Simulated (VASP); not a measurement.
Wanted: the native input for a VASP 6.6.1 run.

```
Task                   : single point
Functional             : PBE
Potentials or basis    : VASP PAW PBE potentials, release 64 (Al, C)
Cutoff                 : 600 eV
k mesh                 : 12 × 12 × 12
Occupations            : gaussian, width 0.02 eV
Spin                   : no spin polarisation
Dipole correction      : no
Further INCAR settings : ALGO = Normal; EDIFF = 1e-06; NBANDS = 12
```

The structure of Al2C lies in POSCAR:

```
Al2C
1.0
    0.0000000000      2.8499689445      2.8499689445
    2.8499689445      0.0000000000      2.8499689445
    2.8499689445      2.8499689445      0.0000000000
Al C
2 1
Direct
    0.7500000000      0.7500000000      0.7500000000
    0.0000000000      0.0000000000      0.0000000000
    0.5000000000      0.5000000000      0.5000000000
```

The cell was generated, and may not be a known phase.

One way to write it, as run:

INCAR

```
SYSTEM = Al2C
ALGO = Normal
EDIFF = 1E-6
ENCUT = 600
GGA = PE
GGA_COMPAT = .FALSE.
ISIF = 2
ISMEAR = 0
LASPH = .TRUE.
LCHARG = .FALSE.
LREAL = .FALSE.
LWAVE = .FALSE.
NBANDS = 12
NELM = 120
PREC = Accurate
SIGMA = 0.02
```

KPOINTS

```
k-points
0
G
  12 12 12
  0 0 0
```

Potentials or basis: VASP PAW PBE potentials, release 64 (Al, C).

Command:

```console
$ cat potpaw_PBE.64/Al/POTCAR potpaw_PBE.64/C/POTCAR > POTCAR
$ mpirun -np 1 vasp_std > vasp.out
```

Results of the run:

| Quantity | Value |
| --- | --- |
| Pressure | 0.0 GPa |
| Band gap on the k mesh | 0.15 eV (least direct gap 0.33 eV) |

It took 25 s on 1 thread of Intel Xeon 8481C (shared host), peak memory 0.2 GiB.
